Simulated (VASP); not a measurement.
A run of VASP 6.6.1:

POSCAR

```
HF
1.0
    6.6883740000      0.0000000000      0.0000000000
    0.0000000000      6.6883740000      0.0000000000
    0.0000000000      0.0000000000      6.6883740000
F H
8 8
Direct
    0.1500065636      0.1988375650      0.7130731625
    0.7832546446      0.1266376551      0.9028352781
    0.0029603608      0.7197863038      0.3417721557
    0.7956044324      0.6717178196      0.6533725536
    0.0957033802      0.9732410299      1.0658195848
    0.5055040283      0.3077130555      0.5580728590
    0.5064758639      0.8826958540      0.7347226695
    0.7221635632      0.2881118789      0.2457248952
    0.2793504071      0.1964005003      0.6503822902
    0.6747080830      0.0841011582      0.8254921151
    0.0033042411      0.8232793202      0.2502252416
    0.8754594166      0.6839778996      0.5259873326
    0.1159325121      1.0229990129      0.9399893008
    0.5929542816      0.3167586023      0.4455641984
    0.5885884970      0.7745081241      0.6944587728
    0.7424375491      0.2509578561      0.1126581737
```

Contents of INCAR.step1:

```
SYSTEM = HF
PREC     = Accurate       ! precision mode
ENCUT    = 520            ! plane-wave cutoff, eV
ISMEAR   = -1             ! smearing method
SIGMA    = 0.02           ! smearing width, eV
LREAL    = Auto         
LASPH    = .True.         ! aspherical terms in the spheres
NELM     = 80             ! most SCF steps
NBANDS   = 46             ! bands
GGA      = PE             ! functional
ALGO     = Normal         ! electronic algorithm
EDIFF    = 1E-4           ! SCF threshold, eV
LWAVE    = .True.         ! write WAVECAR
LCHARG   = .False.        ! write CHGCAR
```

The input INCAR.step2:

```
SYSTEM = HF
PREC     = Accurate       ! precision mode
ENCUT    = 520            ! plane-wave cutoff, eV
EDIFF    = 1E-6           ! SCF threshold, eV
ISMEAR   = -1             ! smearing method
SIGMA    = 0.02           ! smearing width, eV
LREAL    = Auto         
LASPH    = .True.         ! aspherical terms in the spheres
NELM     = 80             ! most SCF steps
ALGO     = Normal         ! electronic algorithm
ISIF     = 2              ! what is computed and relaxed
LWAVE    = .False.        ! write WAVECAR
LCHARG   = .False.        ! write CHGCAR
METAGGA  = R2SCAN         ! meta-GGA
LMIXTAU  = .True.       
IVDW     = 12             ! dispersion correction
VDW_S6   = 1.0          
VDW_S8   = 0.78981345   
VDW_A1   = 0.49484001   
VDW_A2   = 5.73083694   
NBANDS   = 46             ! bands
ISTART   = 1
```

The input KPOINTS:

```
regular mesh
0
Gamma
  1 1 1
  0 0 0
```

Potentials or basis: VASP PAW PBE potentials, release 64 (F, H).

The run is started by

```sh
$ cat potpaw_PBE.64/F/POTCAR potpaw_PBE.64/H/POTCAR > POTCAR
$ cp INCAR.step1 INCAR
$ mpirun -np 1 vasp_gam > vasp.out
$ cp INCAR.step2 INCAR
$ mpirun -np 1 vasp_gam > vasp.out
```

Hardware: 1 thread of Intel(R) Xeon(R) Platinum 8259CL CPU @ 2.50GHz (Skylake/Cascade Lake), with other jobs on the host.

How long does it take, and how much memory?

Wall time 120 s on 1 thread of Intel(R) Xeon(R) Platinum 8259CL CPU @ 2.50GHz (Skylake/Cascade Lake), on a shared host, peak memory 0.35 GiB. Counts: k points 1.
